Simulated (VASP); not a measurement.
A run of VASP 6.6.1 is set up as follows.

INCAR

```
SYSTEM = Mg2SO
PREC     = Accurate       ! precision mode
ENCUT    = 600            ! plane-wave cutoff, eV
EDIFF    = 1E-6           ! SCF threshold, eV
ISMEAR   = 0              ! smearing method
SIGMA    = 0.01           ! smearing width, eV
LREAL    = .False.        ! projectors in reciprocal space
LASPH    = .True.         ! aspherical terms in the spheres
NELM     = 120            ! most SCF steps
ALGO     = Normal         ! electronic algorithm
ISIF     = 2              ! what is computed and relaxed
LWAVE    = .False.        ! write WAVECAR
LCHARG   = .False.        ! write CHGCAR
GGA      = PE             ! functional
NBANDS   = 16             ! bands
GGA_COMPAT= .False.
```

KPOINTS

```
Automatic mesh
0
Gamma
  4 4 4
  0 0 0
```

Contents of POSCAR:

```
Mg2SO
1.0
    1.7971240717      1.0375700665      6.0296711676
   -1.7971240717      1.0375700665      6.0296711676
    0.0000000000     -2.0751401331      6.0296711676
O S Mg
1 1 2
Direct
    0.0011113206      0.0011113206      0.0011113206
    0.5026099124      0.5026099124      0.5026099124
    0.6367192939      0.6367192939      0.6367192939
    0.1095594730      0.1095594730      0.1095594730
```

Potentials or basis: VASP PAW PBE potentials, release 64 (O, S, Mg).

Launch:

```sh
$ cat potpaw_PBE.64/O/POTCAR potpaw_PBE.64/S/POTCAR potpaw_PBE.64/Mg/POTCAR > POTCAR
$ mpirun -np 1 vasp_std > vasp.out
```

**Question.** Estimate the band gap on the k mesh.

**Answer.** 1.29 eV.

**Question.** Estimate the largest force.

**Answer.** 0.121 eV/Å.

Stress tensor (GPa, compression positive):
```
1.63 0.00 0.00
0.00 1.63 0.00
0.00 0.00 1.86
```

Caveat: the k points lie up to 0.51 Å⁻¹ apart.

Time and hardware: the PBE single point behind this (4 atoms in its input) took 1.9 min of wall time on one MPI rank of Intel Xeon 8481C. The host was shared with other jobs, which can slow a run.
